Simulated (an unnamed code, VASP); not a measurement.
NiS in VASP and in the unnamed code

File INCAR:

```
ALGO = Normal
EDIFF = 1E-6
EDIFFG = -0.005
ENCUT = 600
GGA = CA
IBRION = 2
ISIF = 3
ISMEAR = 0
LASPH = T
LCHARG = F
LREAL = F
LWAVE = F
NELM = 100
NSW = 70
PREC = Accurate
SIGMA = 0.1
```

The input KPOINTS:

```
k-points
0
Gamma
  15 15 8
```

File POSCAR:

```
NiS
1.0
    3.4505078008      0.0000000000      0.0000000000
   -1.7252539004      2.9882274115      0.0000000000
    0.0000000000      0.0000000000      5.1896246653
Ni S
2 2
Direct
    0.0000000000      0.0000000000      0.0125006963
    0.0000000000      0.0000000000      0.5125006963
    0.3333333333      0.6666666667      0.2624993037
    0.6666666667      0.3333333333      0.7624993037
```

Input for the unnamed code:

```yaml
crystal:
  lattice:
    - [3.4505078008, 0.0, 0.0]
    - [-1.7252539004, 2.9882274115, 0.0]
    - [0.0, 0.0, 5.1896246653]
  atoms:
    - { symbol: Ni, position: [0.0, 0.0, 0.0125006963] }
    - { symbol: Ni, position: [0.0, 0.0, 0.5125006963] }
    - { symbol: S, position: [0.3333333333, 0.6666666667, 0.2624993037] }
    - { symbol: S, position: [0.6666666667, 0.3333333333, 0.7624993037] }
basis:
  ecutwfc: 420
kpoints:
  mp_grid: { grid: [15, 15, 8] }
hamiltonian:
  xc: lda
scf:
  occupations: { method: gaussian, width: 0.1 }
output:
  forces: true
  stress: true
  eigenvalues: true
  write_density: true
  write_potential: true
  elf: true
  volumetric_format: npy
relax:
  adjacent_minimum: "off"
  f_tol: 0.005
  max_steps: 50
  cell: { stress_tol: 0.05 }
```

Alike in both runs: task relaxation of cell and atoms; functional LDA; k mesh 15 × 15 × 8; occupations gaussian, width 0.1 eV; no spin polarisation.

```csv
,VASP,unnamed code
version,VASP 6.6.1,unnamed code
potentials or method,"VASP PAW LDA potentials, release 64 (Ni, S)","scalar-relativistic, plane waves, PAW"
plane-wave cutoff (eV),600,420
valence electrons in the cell,32,48
```

The unnamed code gave:

```
gap on the k mesh at the Fermi level, each at its own relaxed structure (eV)  : none
relaxed volume (Å³/atom)                                                      : 12.39
relaxed length of the cell vector where the two differ most in proportion (Å) : 5.004
```

Question: Estimate VASP's values.

Answer: gap on the k mesh at the Fermi level, each at its own relaxed structure (eV): none; relaxed volume (Å³/atom): 12.40; relaxed length of the cell vector where the two differ most in proportion (Å): 5.009.

LDA's correlation is that of Perdew and Zunger in VASP and of Perdew and Wang (1992) in the unnamed code. A gap of «none» marks a metal or a gap that the smearing closes. VASP's potentials hold 32 valence electrons a cell and the unnamed code's 48, so a difference there can come from the potentials and not from the codes. The unnamed code's warnings: structure snapped to symmetry.

Time and hardware:

- unnamed code: 132 s of wall time on 1 thread of an Arm Neoverse N1, started by `dft run input.yaml --threads 1 --pin off --max-ram 2560MiB --backend cpu --events-out ev --progress --plain --runs-dir out`.

Each time is that of a single run on a shared host, so it is rough. The unnamed code's time covers its whole relaxation, of 6 steps. The unnamed code was a development build. These times show the scale of the cost.
